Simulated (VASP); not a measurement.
# MoSeS in VASP: single point with PBEsol+D3(BJ)

Aim: the single point of MoSeS with PBEsol+D3(BJ).

Program: VASP 6.6.1. These are calculated values, not measurements. Logs are shortened: lines on timing, memory, paths and dates and some standing lists are left out, and cuts for length are marked.

## Step 1: The cell of the first run

The cell holds a slab with vacuum, 3 atoms: a = 3.176 Å, b = 3.176 Å, c = 24.760 Å, α = 90.00°, β = 90.00°, γ = 120.00°.

## Step 2: Single point, PBEsol+D3(BJ)

INCAR reads:

```
PREC = Accurate
ENCUT = 400
EDIFF = 1E-6
ISMEAR = 0
SIGMA = 0.04
LREAL = False
LASPH = True
NELM = 120
ALGO = Normal
ISIF = 2
LWAVE = False
LCHARG = False
LDIPOL = True
IDIPOL = 3
DIPOL = 0.5 0.5 0.624
GGA = PS
IVDW = 12
NBANDS = 20
GGA_COMPAT = False
NELMDL = -8
```

KPOINTS reads:

```
regular mesh
0
Gamma
  12 12 1
```

POSCAR reads:

```
MoSeS
1.0
    3.1756121856      0.0000000000      0.0000000000
   -1.5878060928      2.7501608253      0.0000000000
    0.0000000000      0.0000000000     24.7600000000
S Mo Se
1 1 1
Direct
    0.0000000000      0.0000000000      0.5602152905
    0.3333333333      0.6666666667      0.6218267582
    0.0000000000      0.0000000000      0.6906577190
```

Potentials or basis: VASP PAW PBE potentials, release 64 (S, Mo_sv, Se).

On the command line:

```
$ cat potpaw_PBE.64/S/POTCAR potpaw_PBE.64/Mo_sv/POTCAR potpaw_PBE.64/Se/POTCAR > POTCAR
$ mpirun -np 1 vasp_std > vasp.out
```

OUTCAR:

```text
PREC = Accurate
   ENCUT = 400
   EDIFF = 1E-6
   ISMEAR = 0
   LREAL = False
   LASPH = True
   NELM = 120
   ISIF = 2
   GGA = PS
   IVDW = 12
   NELMDL = -8
 IVDW          = 12

 ion  position               nearest neighbor table
   1  0.000  0.000  0.560-   2 2.39   2 2.39   2 2.39
   2  0.333  0.667  0.622-   1 2.39   1 2.39   1 2.39   3 2.50   3 2.50   3 2.50
   3  0.000  0.000  0.691-   2 2.50   2 2.50   2 2.50

  LATTYP: Found a hexagonal cell.
 ALAT       =     3.1756121856
 C/A-ratio  =     7.7969218383

  Lattice vectors:

 A1 = (   3.1756121856,   0.0000000000,   0.0000000000)
 A2 = (  -1.5878060928,   2.7501608253,   0.0000000000)
 A3 = (   0.0000000000,   0.0000000000,  24.7600000000)

Analysis of symmetry for initial positions (statically):
=====================================================================
 Subroutine PRICEL returns:
 Original cell was already a primitive cell.

 Routine SETGRP: Setting up the symmetry group for a
 hexagonal supercell.

 Subroutine GETGRP returns: Found  6 space group operations
 (whereof  6 operations were pure point group operations)
 out of a pool of 24 trial point group operations.

The static configuration has the point symmetry C_3v.

Analysis of symmetry for dynamics (positions and initial velocities):
=====================================================================
 Subroutine PRICEL returns:
 Original cell was already a primitive cell.

 Routine SETGRP: Setting up the symmetry group for a
 hexagonal supercell.

 Subroutine GETGRP returns: Found  6 space group operations
 (whereof  6 operations were pure point group operations)
 out of a pool of 24 trial point group operations.

The dynamic configuration has the point symmetry C_3v.

 Subroutine INISYM returns: Found  6 space group operations
 (whereof  6 operations are pure point group operations),
 and found     1 'primitive' translations

----------------------------------------------------------------------------------------

                                     Primitive cell

  volume of cell :     216.2401

  direct lattice vectors                    reciprocal lattice vectors
     3.175612186  0.000000000  0.000000000     0.314899913  0.181807549  0.000000000
    -1.587806093  2.750160825  0.000000000     0.000000000  0.363615099  0.000000000
     0.000000000  0.000000000 24.760000000     0.000000000  0.000000000  0.040387722

  length of vectors
     3.175612186  3.175612186 24.760000000     0.363615099  0.363615099  0.040387722

  position of ions in fractional coordinates (direct lattice)
     0.000000000  0.000000000  0.560215290
     0.333333333  0.666666667  0.621826758
     0.000000000  0.000000000  0.690657719

  ion indices of the primitive-cell ions
   primitive index   ion index
                 1           1
                 2           2
                 3           3

----------------------------------------------------------------------------------------

 KPOINTS: regular mesh

Automatic generation of k-mesh.
 Grid dimensions read from file:
 generate k-points for:   12   12    1

 Generating k-lattice:

  Cartesian coordinates                     Fractional coordinates (reciprocal lattice)
     0.026241659  0.015150629  0.000000000     0.083333333 -0.000000000  0.000000000
     0.000000000  0.030301258  0.000000000     0.000000000  0.083333333  0.000000000
     0.000000000  0.000000000  0.040387722     0.000000000  0.000000000  1.000000000

  Length of vectors
     0.030301258  0.030301258  0.040387722

  Shift w.r.t. Gamma in fractional coordinates (k-lattice)
     0.000000000  0.000000000  0.000000000

 Subroutine IBZKPT returns following result:
 ===========================================

 Found     19 irreducible k-points:

 Following reciprocal coordinates:
            Coordinates               Weight
  0.000000  0.000000  0.000000      1.000000
  0.083333 -0.000000  0.000000      6.000000
  0.166667 -0.000000  0.000000      6.000000
  0.250000 -0.000000  0.000000      6.000000
  0.333333  0.000000  0.000000      6.000000
  0.416667 -0.000000  0.000000      6.000000
[... 11 lines left out ...]
  0.333333  0.250000  0.000000     12.000000
  0.333333  0.333333  0.000000      2.000000
   k-points           NKPTS =     19   k-points in BZ     NKDIM =     19   number of bands    NBANDS=     20
   number of dos      NEDOS =    301   number of ions     NIONS =      3
   total plane-waves  NPLWV =  93312
   dimension x,y,z NGX =    24 NGY =   24 NGZ =  162
   dimension x,y,z NGXF=    48 NGYF=   48 NGZF=  324
   ions per type =               1   1   1
   NGX,Y,Z   is equivalent  to a cutoff of  12.56, 12.56, 10.88 a.u.
   NGXF,Y,Z  is equivalent  to a cutoff of  25.13, 25.13, 21.75 a.u.
 SYSTEM =  unknown system
   PREC   = accura    normal or accurate (medium, high low for compatibility)
   ISTART =      0    job   : 0-new  1-cont  2-samecut
   ICHARG =      2    charge: 1-file 2-atom 10-const
   ISPIN  =      1    spin polarized calculation?
   LNONCOLLINEAR =      F non collinear calculations
   LSORBIT =      F    spin-orbit coupling
   LASPH  =      T    aspherical Exc in radial PAW
   ENCUT  =  400.0 eV  29.40 Ry    5.42 a.u.   5.18  5.18 40.38*2*pi/ulx,y,z
   NELM   =    120;   NELMIN=  2; NELMDL= -8     # of ELM steps
   EDIFF  = 0.1E-05   stopping-criterion for ELM
   LREAL  =      F    real-space projection
   EDIFFG = 0.1E-04   stopping-criterion for IOM
   NSW    =      0    number of steps for IOM
   IBRION =     -1    ionic relax: 0-MD 1-quasi-New 2-CG
   NFREE  =      0    steps in history (QN), initial steepest desc. (CG)
   ISIF   =      2    stress and relaxation
   ISYM   =      2    0-nonsym 1-usesym 2-fastsym
   POTIM  = 0.5000    time-step for ionic-motion
   TEBEG  =    0.0;   TEEND  =   0.0 temperature during run
   PSTRESS=    0.0 pullay stress
   NELECT =      26.0000    total number of electrons
   NUPDOWN=      -1.0000    fix difference up-down
   EMIN   =  10.00;   EMAX   =-10.00  energy-range for DOS
   EFERMI =   0.00;   METHOD = LEGACY
   ISMEAR =     0;   SIGMA  =   0.04  broadening in eV -4-tet -1-fermi 0-gaus
   EFERMI_NEDOS =   21; number of points for ismear=-14 and -15
   IALGO  =     38    algorithm
   IMIX   =      4    mixing-type and parameters
     AMIX     =   0.40;   BMIX     =  1.00
     AMIX_MAG =   1.60;   BMIX_MAG =  1.00
  volume/ion in A,a.u.               =      72.08       486.42
  Fermi-wavevector in a.u.,A,eV,Ry     =   0.808017  1.526931  8.883130  0.652892
  Thomas-Fermi vector in A             =   1.916744
   LORBIT       =      0    0 simple, 1 ext, 2 COOP (PROOUT), +10 PAW based schemes
   GGA     = PS    functional components
   LHFCALC =     F    Hartree Fock is set to
   AEXX    =    0.0000 exact exchange contribution
   IVDW    =    12    specifies the selected vdW correction
   LEPSILON=     F    determine dielectric tensor
   LRPA    =     F    only Hartree local field effects (RPA)
 non-spin polarized calculation
 Gauss-broadening in eV      SIGMA  =   0.04
  energy-cutoff  :      400.00
  volume of cell :      216.24
 maximum number of plane-waves:      3957
 NGX is ok and might be reduce to    24
   NGX = 11   NGY = 11   NGZ = 81

 dipolmoment           0.000000      0.000000      0.000020 electrons x Angstroem

 number of electron      25.9999997 magnetization

 dipolmoment           0.000000      0.000000     -0.034460 electrons x Angstroem

 Free energy of the ion-electron system (eV)
  ---------------------------------------------------
  ext. energy  EPLUGINS =         0.00000000
  ---------------------------------------------------
  free energy    TOTEN  =       -22.47178036 eV

  energy without entropy =      -22.47178036  energy(sigma->0) =      -22.47178036

 E-fermi :  -2.3075     XC(G=0):  -3.2364

 val. band max:       -2.4987757917   @ k =   0.3333   0.3333   0.0000
 cond. band min:      -0.7693328519   @ k =   0.1667   0.1667   0.0000
 fundamental gap:      1.7294429398
 Fermi energy:        -2.3075211766

 k-point     1 :       0.0000    0.0000    0.0000
  band No.  band energies     occupation
      1     -63.1282      2.00000
      2     -37.3683      2.00000
      3     -37.0931      2.00000
      4     -37.0931      2.00000
      5     -16.9685      2.00000
      6     -15.5860      2.00000
[... 12 lines left out ...]
     19       3.1417      0.00000
     20       3.1559      0.00000

 k-point     2 :       0.0833   -0.0000    0.0000
  band No.  band energies     occupation
      1     -63.1255      2.00000
      2     -37.3628      2.00000
      3     -37.1196      2.00000
      4     -37.0990      2.00000
      5     -16.8603      2.00000
      6     -15.5322      2.00000
[... 12 lines left out ...]
     19       3.2879      0.00000
     20       3.3259      0.00000

 k-point     3 :       0.1667   -0.0000    0.0000
  band No.  band energies     occupation
      1     -63.1183      2.00000
      2     -37.3479      2.00000
      3     -37.1920      2.00000
      4     -37.1155      2.00000
      5     -16.5501      2.00000
      6     -15.3788      2.00000
[... 12 lines left out ...]
     19       3.6984      0.00000
     20       3.7398      0.00000

 k-point     4 :       0.2500   -0.0000    0.0000
  band No.  band energies     occupation
      1     -63.1084      2.00000
      2     -37.3276      2.00000
      3     -37.2898      2.00000
      4     -37.1380      2.00000
      5     -16.0839      2.00000
      6     -15.1517      2.00000
[... 314 lines left out ...]
 k-point    18 :       0.3333    0.2500    0.0000
  band No.  band energies     occupation
      1     -63.0850      2.00000
      2     -37.4142      2.00000
      3     -37.2952      2.00000
      4     -37.2794      2.00000
      5     -14.7026      2.00000
      6     -14.4471      2.00000
[... 12 lines left out ...]
     19       5.5025      0.00000
     20       6.6000      0.00000

 k-point    19 :       0.3333    0.3333    0.0000
  band No.  band energies     occupation
      1     -63.0837      2.00000
      2     -37.3851      2.00000
      3     -37.3404      2.00000
      4     -37.2766      2.00000
      5     -14.6170      2.00000
      6     -14.3893      2.00000
[... 12 lines left out ...]
     19       4.6920      0.00000
     20       6.9754      0.00000

------------------------ aborting loop because EDIFF is reached ----------------------------------------

 vacuum level on the upper side and lower side of the slab       (xc-potential included)        -0.356         0.341

 Edisp (eV)   -0.81158

 E8    (eV) :    -0.5435

  FORCE on cell =-STRESS in cart. coord.  units (eV):
  Direction    XX          YY          ZZ          XY          YZ          ZX
  --------------------------------------------------------------------------------------
  -------------------------------------------------------------------------------------
  Total       0.02191     0.02191     0.14432    -0.00000     0.00000     0.00000
  in kB       0.16233     0.16233     1.06931    -0.00000     0.00000     0.00000
  external pressure =        0.46 kB  Pullay stress =        0.00 kB

 VOLUME and BASIS-vectors are now :
 -----------------------------------------------------------------------------
  energy-cutoff  :      400.00
  volume of cell :      216.24
      direct lattice vectors                 reciprocal lattice vectors
     3.175612186  0.000000000  0.000000000     0.314899913  0.181807549  0.000000000
    -1.587806093  2.750160825  0.000000000     0.000000000  0.363615099  0.000000000
     0.000000000  0.000000000 24.760000000     0.000000000  0.000000000  0.040387722

 POSITION                                       TOTAL-FORCE (eV/Angst)
 -----------------------------------------------------------------------------------
      0.00000      0.00000     13.87093         0.000000      0.000000     -0.104486
     -0.00000      1.83344     15.39643         0.000000      0.000000      0.044795
      0.00000      0.00000     17.10069        -0.000000      0.000000      0.059691
 -----------------------------------------------------------------------------------
    total drift:                                0.000000     -0.000000     -0.000055

  FREE ENERGIE OF THE ION-ELECTRON SYSTEM (eV)
  ---------------------------------------------------
  free  energy   TOTEN  =       -23.2833625843 eV

  energy  without entropy=      -23.2833625843  energy(sigma->0) =      -23.28336258

 vacuum level on the upper side and lower side of the slab         2.781         3.495
```

Wall time 95 s (1 thread of Intel Xeon 8481C, shared host); peak memory 0.3 GiB.

What came out:

```
Free energy                : -23.2834 eV
Largest force              : 0.104 eV/Å
Band gap on the k mesh     : 1.73 eV (least direct gap 1.80 eV)
Dispersion energy per atom : -0.271 eV
```

Forces in eV/Å, atoms in the order of the input:
```
S    0.000  0.000 -0.104
Mo   0.000  0.000  0.045
Se   0.000  0.000  0.060
```

Caveat: the PAW data sets were made with another functional, which shifts forces and pressure a little.
